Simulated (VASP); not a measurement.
Al, 12 atoms in the cell. The cell holds a slab with vacuum, 12 atoms: a = 5.555 Å, b = 5.555 Å, c = 27.354 Å, α = 90.00°, β = 90.00°, γ = 120.00°. 

| Property | Result |
| --- | --- |
| Program | VASP 6.6.1 |
| Task | single point |
| Functional | PBE |
| Potentials or basis | VASP PAW PBE potentials, release 64 (Al) |
| Cutoff | 400 eV |
| k mesh | 9 × 9 × 1 |
| Occupations | methfessel-paxton, width 0.1 eV |
| Spin | no spin polarisation |
| Dipole correction | yes |
| Further INCAR settings | ALGO = Normal; EDIFF = 1e-06; NBANDS = 30; NELMDL = -8 |

Potentials or basis: VASP PAW PBE potentials, release 64 (Al).

The run is started by

```sh
$ cat potpaw_PBE.64/Al/POTCAR > POTCAR
$ mpirun -np 1 vasp_std > vasp.out
```

Hardware: 1 thread of Intel Xeon 8259CL (shared host).

Q: Estimate the wall time of this run.

A: It took 12 min on 1 thread of Intel Xeon 8259CL, on a shared host, peak memory 0.57 GiB. Counts: scf iterations 28, k points 15.
